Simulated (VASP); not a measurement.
A run of VASP 6.6.1:

Contents of INCAR:

```
PREC = Accurate
ENCUT = 600
EDIFF = 1E-6
ISMEAR = 0
SIGMA = 0.1
LREAL = False
LASPH = True
NELM = 80
ALGO = Normal
ISIF = 3
LWAVE = False
LCHARG = False
GGA = PS
IBRION = 2
NSW = 100
EDIFFG = -0.01
```

Contents of KPOINTS:

```
Automatic mesh
0
Gamma
  24 24 24
```

Contents of POSCAR:

```
Rh
1.0
    0.0000000000      1.8921328144      1.8921328144
    1.8921328144      0.0000000000      1.8921328144
    1.8921328144      1.8921328144      0.0000000000
Rh
1
Direct
    0.0000000000      0.0000000000      0.0000000000
```

Potentials or basis: VASP PAW PBE potentials, release 64 (Rh_pv).

The run is started by

```console
$ cat potpaw_PBE.64/Rh_pv/POTCAR > POTCAR
$ mpirun -np 1 vasp_std > vasp.out
```

Hardware: 1 thread of AMD EPYC 9R45 96-Core Processor (Zen 5), with other jobs on the host.

Task: Estimate the wall time of this run.

Result: It took 64 s on 1 thread of AMD EPYC 9R45 96-Core Processor (Zen 5) (shared host), peak memory 0.17 GiB. Counts: scf iterations 21, k points 413, ion steps 3.
